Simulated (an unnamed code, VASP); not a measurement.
## One calculation of Ge, two programs

```xyz
2
Lattice="-2.4959 2.6509 1.4369 2.4959 -2.6509 1.4369 2.4959 2.6509 -1.4369" Properties=species:S:1:pos:R:3 pbc="T T T"
Ge    2.4959   -1.3254    1.2529
Ge    0.0000    3.9763    0.1841
```

Alike in both runs: task relaxation of cell and atoms; functional r2SCAN; k mesh 12 × 12 × 12; no spin polarisation.

|  | VASP | unnamed code |
| --- | --- | --- |
| version | VASP 6.6.1 | unnamed code |
| potentials or method | VASP PAW PBE potentials, release 64 (Ge_d), cutoff 600 eV | plane waves, PAW |
| occupations | methfessel-paxton of order 1, width 0.1 eV | cold |
| valence electrons in the cell | 28 | 28 |

VASP gave:

| Property | Result |
| --- | --- |
| relaxed volume (Å³/atom) | 18.64 |
| relaxed length of the cell vector where the two differ most in proportion (Å) | 3.897 |

**Question.** Which values does the unnamed code return?

**Answer.** Relaxed volume (Å³/atom): 18.66; relaxed length of the cell vector where the two differ most in proportion (Å): 3.897.

VASP's potentials were made for PBE, not for r2SCAN.
